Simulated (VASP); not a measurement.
# C (P1) in VASP: single point with BLYP+D4

Aim: the single point of C with BLYP+D4.

Everything below comes from runs of VASP 6.6.1. Logs are shortened: lines on timing, memory, paths and dates and some standing lists are left out, and cuts for length are marked.

### Step 1. The cell of the first run

The typed cell holds 4 atoms: a = 8.404 Å, b = 8.404 Å, c = 8.404 Å, α = 16.88°, β = 16.88°, γ = 16.88°.

### Step 2. Single point, BLYP+D4, collinear spin, zero start (atoms moved at random)

Contents of INCAR:

```
AGGAC = 1.0
AGGAX = 1.0
ALDAC = 0.0
ALDAX = 1.0
ALGO = Normal
EDIFF = 1E-6
ENCUT = 520
GGA = B5
ISIF = 2
ISMEAR = -5
ISPIN = 2
IVDW = 13
LASPH = T
LCHARG = F
LORBIT = 11
LREAL = F
LWAVE = F
MAGMOM = 0 0 0 0
NBANDS = 20
NELM = 150
NUPDOWN = 0.0
PREC = Accurate
SIGMA = 0.05
VDW_A1 = 0.44488865
VDW_A2 = 4.0933009
VDW_S6 = 1.0
VDW_S8 = 2.34076671
```

Contents of KPOINTS:

```
k-points
0
Gamma
  8 8 8
```

Contents of POSCAR:

```
C
1.0
    1.2331880975      0.7119814801      8.2826151019
   -1.2331880975      0.7119814801      8.2826151019
    0.0000000000     -1.4239629601      8.2826151019
C
4
Direct
    0.0219970000      0.1161280000      0.1298060000
    0.7648800000      0.7662410000      0.7294260000
    0.2189240000      0.2413340000      0.2808310000
    0.8817100000      0.8474040000      1.0094420000
```

Potentials or basis: VASP PAW PBE potentials, release 64 (C).

Run with:

```
> cat potpaw_PBE.64/C/POTCAR > POTCAR
> mpirun -np 1 vasp_std > vasp.out
```

OUTCAR:

```text
EDIFF = 1E-6
   ENCUT = 520
   GGA = B5
   ISIF = 2
   ISMEAR = -5
   ISPIN = 2
   IVDW = 13
   LASPH = T
   LORBIT = 11
   LREAL = F
   NELM = 150
   NUPDOWN = 0.0
   PREC = Accurate

 ion  position               nearest neighbor table
   1  0.022  0.116  0.130-   2 1.29   2 1.41   2 1.59
   2  0.765  0.766  0.729-   1 1.29   1 1.41   1 1.59
   3  0.219  0.241  0.281-   4 1.30   4 1.43   4 1.56
   4  0.882  0.847  0.009-   3 1.30   3 1.43   3 1.56

  LATTYP: Found a trigonal (rhomboedric) cell.
 ALAT       =     8.4041289518
 COS(alpha) =     0.9569371044

  Lattice vectors:

 A1 = (   1.2331880975,   0.7119814801,   8.2826151019)
 A2 = (  -1.2331880975,   0.7119814801,   8.2826151019)
 A3 = (   0.0000000000,  -1.4239629601,   8.2826151019)

Analysis of symmetry for initial positions (statically):
=====================================================================
 Subroutine PRICEL returns:
 Original cell was already a primitive cell.

 Routine SETGRP: Setting up the symmetry group for a
 trigonal (rhombohedral) supercell.

 Subroutine GETGRP returns: Found  1 space group operations
 (whereof  1 operations were pure point group operations)
 out of a pool of 12 trial point group operations.

The static configuration has the point symmetry C_1 .

Analysis of symmetry for dynamics (positions and initial velocities):
=====================================================================
 Subroutine PRICEL returns:
 Original cell was already a primitive cell.

 Routine SETGRP: Setting up the symmetry group for a
 trigonal (rhombohedral) supercell.

 Subroutine GETGRP returns: Found  1 space group operations
 (whereof  1 operations were pure point group operations)
 out of a pool of 12 trial point group operations.

The dynamic configuration has the point symmetry C_1 .

Analysis of structural, dynamic, and magnetic symmetry:
=====================================================================
 Subroutine PRICEL returns:
 Original cell was already a primitive cell.

 Routine SETGRP: Setting up the symmetry group for a
 trigonal (rhombohedral) supercell.

 Subroutine GETGRP returns: Found  1 space group operations
 (whereof  1 operations were pure point group operations)
 out of a pool of 12 trial point group operations.

The overall configuration has the point symmetry C_1 .

[... 130 lines left out ...]
   LHFCALC =     F    Hartree Fock is set to
   AEXX    =    0.0000 exact exchange contribution
   IVDW    =    13    specifies the selected vdW correction
   LEPSILON=     F    determine dielectric tensor
   LRPA    =     F    only Hartree local field effects (RPA)
 spin polarized calculation
 Fermi weights with tetrahedron method with Bloechl corrections
  energy-cutoff  :      520.00
  volume of cell :       43.63
 maximum number of plane-waves:      1193
 NGX is ok and might be reduce to    64

 number of electron      16.0000000 magnetization       0.0000000

 number of electron      16.0000000 magnetization      -0.0000000

 Free energy of the ion-electron system (eV)
  ---------------------------------------------------
  ext. energy  EPLUGINS =         0.00000000
  ---------------------------------------------------
  free energy    TOTEN  =       -33.25483835 eV

  energy without entropy =      -33.25483835  energy(sigma->0) =      -33.25483835

 E-fermi :   3.2731     XC(G=0):  -8.5235

 val. band max:        3.1426162834   @ k =   0.5000   0.5000   0.5000
 cond. band min:       3.4866997592   @ k =  -0.0000  -0.0000   0.5000
 fundamental gap:      0.3440834757
 Fermi energy:         3.2730833520

 spin component 1

 k-point     1 :       0.0000    0.0000    0.0000
  band No.  band energies     occupation
      1     -16.1186      1.00000
      2     -16.0638      1.00000
      3      -4.5848      1.00000
      4      -3.9607      1.00000
      5      -2.2976      1.00000
      6      -1.9533      1.00000
[... 541 lines left out ...]
     19      20.1559      0.00000
     20      20.9096      0.00000

 [... further k-points ...]

 spin component 2

 k-point     1 :       0.0000    0.0000    0.0000
  band No.  band energies     occupation
      1     -16.1186      1.00000
      2     -16.0638      1.00000
      3      -4.5848      1.00000
      4      -3.9607      1.00000
      5      -2.2976      1.00000
      6      -1.9533      1.00000
[... 541 lines left out ...]
     19      20.1559      0.00000
     20      20.9096      0.00000

 [... further k-points ...]

------------------------ aborting loop because EDIFF is reached ----------------------------------------

  DFT-D4 for vdW energy calculation

  Edisp (eV):   -1.04845

  FORCE on cell =-STRESS in cart. coord.  units (eV):
  Direction    XX          YY          ZZ          XY          YZ          ZX
  --------------------------------------------------------------------------------------
  -------------------------------------------------------------------------------------
  Total       3.29531     4.13122    -0.78125    -1.75275     0.32775     0.33639
  in kB     121.00137   151.69539   -28.68703   -64.35955    12.03484    12.35217
  external pressure =       81.34 kB  Pullay stress =        0.00 kB

 VOLUME and BASIS-vectors are now :
 -----------------------------------------------------------------------------
  energy-cutoff  :      520.00
  volume of cell :       43.63
      direct lattice vectors                 reciprocal lattice vectors
     1.233188098  0.711981480  8.282615102     0.405453151  0.234088486  0.040244938
    -1.233188098  0.711981480  8.282615102    -0.405453151  0.234088486  0.040244938
     0.000000000 -1.423962960  8.282615102     0.000000000 -0.468176972  0.040244938

 POSITION                                       TOTAL-FORCE (eV/Angst)
 -----------------------------------------------------------------------------------
     -0.11608     -0.08650      2.21917         3.811776      7.448494     -0.830586
     -0.00168      0.05145     18.72324        -3.812039     -7.448412      0.858918
     -0.02764     -0.07220      6.13815         4.847209     -6.021567     -0.320125
      0.04231      1.21765     14.39979        -4.846946      6.021485      0.291792
 -----------------------------------------------------------------------------------
    total drift:                                0.000003     -0.000013      0.000053

  FREE ENERGIE OF THE ION-ELECTRON SYSTEM (eV)
  ---------------------------------------------------
  free  energy   TOTEN  =       -34.3032835745 eV

  energy  without entropy=      -34.3032835745  energy(sigma->0) =      -34.30328357

 total charge

# of ion       s       p       d       tot
------------------------------------------
    1        0.874   1.821   0.000   2.696
    2        0.874   1.821   0.000   2.696
    3        0.870   1.819   0.000   2.689
    4        0.870   1.819   0.000   2.689
--------------------------------------------------
tot          3.489   7.280   0.000  10.769

 magnetization (x)

# of ion       s       p       d       tot
------------------------------------------
    1        0.000   0.000   0.000   0.000
    2       -0.000  -0.000   0.000  -0.000
    3       -0.000   0.000   0.000   0.000
    4       -0.000   0.000   0.000   0.000
--------------------------------------------------
tot         -0.000  -0.000   0.000  -0.000
```

OSZICAR:

```text
N       E                     dE             d eps       ncg     rms          rms(c)
DAV:   1     0.411225502330E+02    0.41123E+02   -0.74166E+03 20832   0.720E+02
DAV:   2    -0.331744584180E+02   -0.74297E+02   -0.69313E+02 27296   0.170E+02
DAV:   3    -0.363184535267E+02   -0.31440E+01   -0.31054E+01 26216   0.311E+01
DAV:   4    -0.363453725678E+02   -0.26919E-01   -0.26905E-01 26456   0.350E+00
DAV:   5    -0.363456877537E+02   -0.31519E-03   -0.31517E-03 25532   0.359E-01    0.952E+00
DAV:   6    -0.339967765960E+02    0.23489E+01   -0.13359E+00 24836   0.676E+00    0.538E+00
DAV:   7    -0.332481618649E+02    0.74861E+00   -0.17389E+00 26032   0.770E+00    0.161E+00
DAV:   8    -0.332607213162E+02   -0.12559E-01   -0.11662E-01 24468   0.183E+00    0.487E-01
DAV:   9    -0.332549262160E+02    0.57951E-02   -0.64981E-03 25252   0.534E-01    0.159E-01
DAV:  10    -0.332548739214E+02    0.52295E-04   -0.81261E-04 25280   0.167E-01    0.500E-02
DAV:  11    -0.332548400624E+02    0.33859E-04   -0.61182E-05 26328   0.482E-02    0.180E-02
DAV:  12    -0.332548388162E+02    0.12462E-05   -0.80159E-06 24856   0.166E-02    0.872E-03
DAV:  13    -0.332548383549E+02    0.46129E-06   -0.50811E-07 20264   0.585E-03
   1 F= -.34303284E+02 E0= -.34303284E+02  d E =0.000000E+00  mag=    -0.0000
```

Wall time 62 min (1 thread of Intel Xeon Platinum 8488C (Sapphire Rapids), shared host); peak memory 0.87 GiB.

What came out:

| Quantity | Value |
| --- | --- |
| Free energy | -34.3033 eV |
| Pressure | 8.1 GPa |
| Largest force | 8.411 eV/Å |
| Net moment | 0.00 μB per cell |
| Valence electrons inside the program's atomic spheres | C 2.70, 2.69 (each value once) |
| Dispersion energy per atom | -0.262 eV |

Forces in eV/Å, atoms in the order of the input:
```
C    3.812  7.448 -0.831
C   -3.812 -7.448  0.859
C    4.847 -6.022 -0.320
C   -4.847  6.021  0.292
```

Stress tensor (GPa, compression positive):
```
12.10 -6.44  1.24
-6.44 15.17  1.20
 1.24  1.20 -2.87
```

Caveat: the k points lie up to 0.37 Å⁻¹ apart; the cell differs from its parent crystal (atoms moved at random); the PAW data sets were made with another functional, which shifts forces and pressure a little; the total moment is fixed, so each spin has its own Fermi level.
